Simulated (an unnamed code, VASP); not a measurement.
## ZnS in VASP and in the unnamed code

POSCAR

```
ZnS
1.0
   -3.8109987816      0.0000000000      0.0000000000
   -1.9054993908     -3.3004217586      0.0000000000
    0.0000000000      0.0000000000     15.4680000000
Zn S
4 4
Direct
    0.3333333333      0.3333333333      0.7284687742
    0.3333333333      0.3333333333      0.3254431730
    0.6666666667      0.6666666667      0.1239303724
    0.6666666667      0.6666666667      0.5269559736
    0.3333333333      0.3333333333      0.0775824282
    0.3333333333      0.3333333333      0.4806080295
    0.6666666667      0.6666666667      0.2790952289
    0.6666666667      0.6666666667      0.6821208301
```

The input INCAR.step1:

```
SYSTEM = ZnS
  PREC = Accurate
  ENCUT = 520
  ISMEAR = 0
  SIGMA = 0.05
  LREAL = .False.
  LASPH = .True.
  NELM = 100
  NBANDS = 46
  GGA = PE
  ALGO = Normal
  EDIFF = 1E-4
  LWAVE = .True.
  LCHARG = .False.
```

The input INCAR.step2:

```
SYSTEM = ZnS
  PREC = Accurate
  ENCUT = 520
  EDIFF = 1E-6
  ISMEAR = 0
  SIGMA = 0.05
  LREAL = .False.
  LASPH = .True.
  NELM = 100
  ALGO = Normal
  ISIF = 2
  LWAVE = .False.
  LCHARG = .False.
  METAGGA = R2SCAN
  LMIXTAU = .True.
  NBANDS = 46
  ISTART = 1
```

KPOINTS

```
Automatic mesh
0
Gamma
  7 7 2
  0 0 0
```

Input for the unnamed code:

```yaml
crystal:
  lattice:
    - [-3.8109987816, 0.0, 0.0]
    - [-1.9054993908, -3.3004217586, 0.0]
    - [0.0, 0.0, 15.468]
  atoms:
    - { symbol: Zn, position: [0.3333333333, 0.3333333333, 0.7284687742] }
    - { symbol: Zn, position: [0.3333333333, 0.3333333333, 0.325443173] }
    - { symbol: Zn, position: [0.6666666667, 0.6666666667, 0.1239303724] }
    - { symbol: Zn, position: [0.6666666667, 0.6666666667, 0.5269559736] }
    - { symbol: S, position: [0.3333333333, 0.3333333333, 0.0775824282] }
    - { symbol: S, position: [0.3333333333, 0.3333333333, 0.4806080295] }
    - { symbol: S, position: [0.6666666667, 0.6666666667, 0.2790952289] }
    - { symbol: S, position: [0.6666666667, 0.6666666667, 0.6821208301] }
basis:
  ecutwfc: 500
kpoints:
  mp_grid: { grid: [7, 7, 2] }
hamiltonian:
  xc: r2scan
scf:
  occupations: { method: gaussian, width: 0.05 }
output:
  forces: true
  stress: true
  eigenvalues: true
```

Alike in both runs: task single point; functional r2SCAN; k mesh 7 × 7 × 2; occupations gaussian, width 0.05 eV; no spin polarisation.

|  | VASP | unnamed code |
| --- | --- | --- |
| version | VASP 6.6.1 | unnamed code |
| potentials or method | VASP PAW PBE potentials, release 64 (Zn, S) | scalar-relativistic, plane waves, PAW |
| plane-wave cutoff (eV) | 520 | 500 |
| valence electrons in the cell | 72 | 72 |

|  | VASP | unnamed code | unnamed code less VASP |
| --- | --- | --- | --- |
| gap on the k mesh at the Fermi level (eV) | none | none | - |
| pressure (GPa) | -0.3 | -0.3 | -0.04 |
| traceless stress, the component that is largest in VASP (GPa) | 0.53 | 0.54 | +0.009 |
| rms of the force components (eV/Å) | 0.332 | 0.332 | 0.0000 |

VASP's potentials were made for PBE, not for r2SCAN. Atom by atom the forces differ by 0.008 eV/Å (rms over components). A gap of «none» marks a metal or a gap that the smearing closes. The functional is the same, so the differences come from potentials, cutoffs and numerics.

Cost of the runs:

- unnamed code: 10 s of wall time on 2 threads of an Intel Xeon 6975P-C (Granite Rapids), started by `dft run input.yaml --threads 2 --pin off --max-ram 5120MiB --backend cpu --events-out ev --progress --plain --runs-dir out`.

Each run was timed once on a shared host, so it is rough. A run may also have computed things that aren't shown. The unnamed code was a development build.
